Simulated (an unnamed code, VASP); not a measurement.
One calculation of BN, two programs

```
B N
1.0
     2.54397    0.00000    0.00000
    -1.27198    2.20314    0.00000
     0.00000    0.00000    4.27086
B N
2 2
Direct
  0.66667 0.33333 0.99980
  0.33333 0.66667 0.49980
  0.66667 0.33333 0.62520
  0.33333 0.66667 0.12520
```

Change from the starting cell: strain +0.000 along x and y, +0.015 along z, atoms carried along.

Alike in both runs: task single point; functional r2SCAN; k mesh 12 × 12 × 6; occupations gaussian, width 0.05 eV; no spin polarisation.

|  | VASP | unnamed code |
| --- | --- | --- |
| version | VASP 6.6.1 | unnamed code |
| potentials or method | VASP PAW PBE potentials, release 64 (B_h, N_h) | scalar-relativistic, plane waves, PAW |
| plane-wave cutoff (eV) | 1460 | 500 |
| valence electrons in the cell | 16 | 16 |

|  | VASP | unnamed code | unnamed code less VASP |
| --- | --- | --- | --- |
| gap on the k mesh at the Fermi level (eV) | 5.70 | 5.72 | +0.016 |
| least direct gap on the mesh (eV) | 8.72 | 8.73 | +0.007 |
| pressure (GPa) | -6.1 | -5.6 | +0.50 |
| traceless stress, the component that is largest in VASP (GPa) | -9.51 | -9.52 | -0.007 |
| rms of the force components (eV/Å) | 0.021 | 0.022 | +0.0010 |

VASP's potentials were made for PBE, not for r2SCAN. Atom by atom the forces differ by 0.001 eV/Å (rms over components).

Time and hardware:

- unnamed code: 1.2 s of wall time on 2 threads of an Intel Xeon 6975P-C (Granite Rapids), started by `dft run input.yaml --threads 2 --pin off --max-ram 5120MiB --backend cpu --events-out ev --progress --plain --runs-dir out`.

Each time is that of a single run on a shared host, so it is rough. A time includes anything else that the run computed. The unnamed code was a development build. These times show the scale of the cost.
